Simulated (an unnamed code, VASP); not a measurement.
Given: the input of a run of the unnamed code on TaWC2.

input.yaml

```yaml
crystal:
  lattice:
    - [1.5822650862, 0.9135211734, 5.1354062173]
    - [-1.5822650862, 0.9135211734, 5.1354062173]
    - [0.0, -1.8270423469, 5.1354062173]
  atoms:
    - { symbol: W, position: [0.0, 0.0, 0.0] }
    - { symbol: Ta, position: [0.5, 0.5, 0.5] }
    - { symbol: C, position: [0.250933, 0.250933, 0.250933] }
    - { symbol: C, position: [0.749067, 0.749067, 0.749067] }
hamiltonian:
  xc: pbe
  pseudopotentials: { kind: paw }
kpoints:
  mp_grid: { grid: [10, 10, 10] }
scf:
  occupations: { method: fermi_dirac, width: 0.05 }
output:
  forces: true
  stress: true
  eigenvalues: true
```

Potentials or basis: unnamed-code PAW.

Launch:

```sh
$ dft run input.yaml --threads 2 --pin off --max-ram 5632MiB --backend cpu --events-out ev --progress --plain --runs-dir out
```

Q: Set up the same calculation for VASP 6.6.1. Potentials there: VASP PAW PBE potentials, release 64 (W_sv, Ta_pv, C).

A: As run (the cutoff follows the program's own potentials):

File INCAR:

```
PREC = Accurate
ENCUT = 520
EDIFF = 1E-6
ISMEAR = -1
SIGMA = 0.05
LREAL = F
LASPH = T
NELM = 100
ALGO = Normal
ISIF = 2
LWAVE = F
LCHARG = F
GGA = PE
NBANDS = 24
```

KPOINTS

```
Automatic mesh
0
Gamma
  10 10 10
```

File POSCAR:

```
TaWC2
1.0
    1.5822650862      0.9135211734      5.1354062173
   -1.5822650862      0.9135211734      5.1354062173
    0.0000000000     -1.8270423469      5.1354062173
W Ta C
1 1 2
Direct
    0.0000000000      0.0000000000      0.0000000000
    0.5000000000      0.5000000000      0.5000000000
    0.2509330000      0.2509330000      0.2509330000
    0.7490670000      0.7490670000      0.7490670000
```

Potentials or basis: VASP PAW PBE potentials, release 64 (W_sv, Ta_pv, C).

Command:

```sh
$ cat potpaw_PBE.64/W_sv/POTCAR potpaw_PBE.64/Ta_pv/POTCAR potpaw_PBE.64/C/POTCAR > POTCAR
$ mpirun -np 1 vasp_std > vasp.out
```

Both were run:

|  | VASP | unnamed code | unnamed code less VASP |
| --- | --- | --- | --- |
| gap on the k mesh at the Fermi level (eV) | none | none | - |
| pressure (GPa) | -8.2 | -8.9 | -0.69 |
| traceless stress, the component that is largest in VASP (GPa) | 0.08 | 0.05 | -0.029 |
| rms of the force components (eV/Å) | 0.024 | 0.021 | -0.0032 |

Atom by atom the forces differ by 0.003 eV/Å (rms over components). A gap of «none» marks a metal or a gap that the smearing closes. VASP's potentials hold 33 valence electrons a cell and the unnamed code's 35, so a difference there can come from the potentials and not from the codes.

Neither program's run includes spin-orbit coupling.

Cost of the runs:

- unnamed code: 2.6 s of wall time on 2 threads of an Arm Neoverse V2, started by `dft run input.yaml --threads 2 --pin off --max-ram 5632MiB --backend cpu --events-out ev --progress --plain --runs-dir out`.

Each time is that of a single run on a shared host, so it is rough. A time includes anything else that the run computed. The unnamed code was a development build. These times show the scale of the cost.
